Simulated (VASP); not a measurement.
Set up this calculation in VASP 6.6.1, as the native input.

```yaml
Task: relaxation of cell and atoms
Functional: PBE
Potentials_or_basis: VASP PAW PBE potentials, release 64 (Cs_sv, Re)
Cutoff: 600 eV
k_mesh: 4 × 4 × 4
Occupations: gaussian, width 0.1 eV
Spin: no spin polarisation
Dipole_correction: no
Further_INCAR_settings: ALGO = Normal; EDIFF = 1e-06; IBRION = 2; EDIFFG = -0.04; NSW = 90; ISIF = 3
```

The structure of CsRe3 lies in POSCAR:

```
CsRe3
1.0
    4.4056835171      0.0000000000      0.0000000000
    0.0000000000      4.4056835171      0.0000000000
    0.0000000000      0.0000000000      4.3603992397
Cs Re
1 3
Direct
    0.0000000000      0.0000000000      0.0000000000
    0.0000000000      0.5000000000      0.5000000000
    0.5000000000      0.0000000000      0.5000000000
    0.5000000000      0.5000000000      0.0000000000
```

These files were run (other wordings do the same):

INCAR

```
SYSTEM = CsRe3
  PREC = Accurate
  ENCUT = 600
  EDIFF = 1E-6
  ISMEAR = 0
  SIGMA = 0.1
  LREAL = .False.
  LASPH = .True.
  NELM = 100
  ALGO = Normal
  ISIF = 3
  LWAVE = .False.
  LCHARG = .False.
  GGA = PE
  IBRION = 2
  NSW = 90
  EDIFFG = -0.04
```

KPOINTS

```
Automatic mesh
0
Gamma
  4 4 4
  0 0 0
```

Potentials or basis: VASP PAW PBE potentials, release 64 (Cs_sv, Re).

Command:

```console
$ cat potpaw_PBE.64/Cs_sv/POTCAR potpaw_PBE.64/Re/POTCAR > POTCAR
$ mpirun -np 1 vasp_std > vasp.out
```

Results of the run:

```yaml
Relaxed_volume: 18.06 Å³/atom
Relaxed_cell: a = 4.891 Å, b = 4.891 Å, c = 3.019 Å, α = 90.00°, β = 90.00°, γ = 90.00°
Space_group_after_relaxing_to_0.1_Å: P4/mmm (No. 123)
Energy_gained_by_relaxing: 641.2 meV/atom
Ionic_steps: 23
Pressure_after_relaxing: 0.1 GPa
Band_gap_on_the_k_mesh: zero (bands 15 and 16 overlap by 0.95 eV)
```

Caveat: the k points lie up to 0.52 Å⁻¹ apart in the final cell, too coarse for converged energies and pressures of a metal; a cell axis changed by over 15 % at a fixed basis, so the end point is rough; spin-orbit coupling is left out, which moves the levels of the heavy elements.

It took 23 min on 1 thread of Intel Xeon 8259CL, on a shared host, peak memory 0.24 GiB.
